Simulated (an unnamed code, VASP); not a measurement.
One calculation of Ru2C, two programs

```
CELL_PARAMETERS angstrom
4.07628 0.00000 0.00000
-2.03814 3.53017 0.00000
0.00000 0.00000 2.63660
ATOMIC_POSITIONS crystal
Ru 0.33333 0.66667 0.50000
Ru 0.66667 0.33333 0.50000
C 0.00000 0.00000 0.00000
```

Alike in both runs: functional PBE; k mesh 12 × 12 × 18; occupations gaussian, width 0.1 eV; no spin polarisation.

The unnamed code relaxed the structure, and its values are those at the end. VASP's run is a single point on that final structure, the one shown.

|  | VASP | unnamed code |
| --- | --- | --- |
| version | VASP 6.6.1 | unnamed code |
| potentials or method | VASP PAW PBE potentials, release 64 (Ru_sv, C) | scalar-relativistic, plane waves, PAW |
| plane-wave cutoff (eV) | 700 | 420 |
| valence electrons in the cell | 36 | 36 |

The unnamed code gave:

* gap on the k mesh at the Fermi level (eV): none
* pressure (GPa): 0.0

Question: Estimate VASP's values.

Answer: gap on the k mesh at the Fermi level (eV): none; pressure (GPa): -0.3.

A gap of «none» marks a metal or a gap that the smearing closes. The functional is the same, so the differences come from potentials, cutoffs and numerics.

Time and hardware:

- unnamed code: 47 s of wall time on 1 thread of an Intel Xeon Platinum 8488C (Sapphire Rapids), started by `dft run input.yaml --threads 1 --pin off --max-ram 2560MiB --backend cpu --events-out ev --progress --plain --runs-dir out`.

Each run was timed once on a shared host, so it is rough. The unnamed code's time covers its whole relaxation, of 5 steps. The unnamed code was a development build. These times show the scale of the cost.
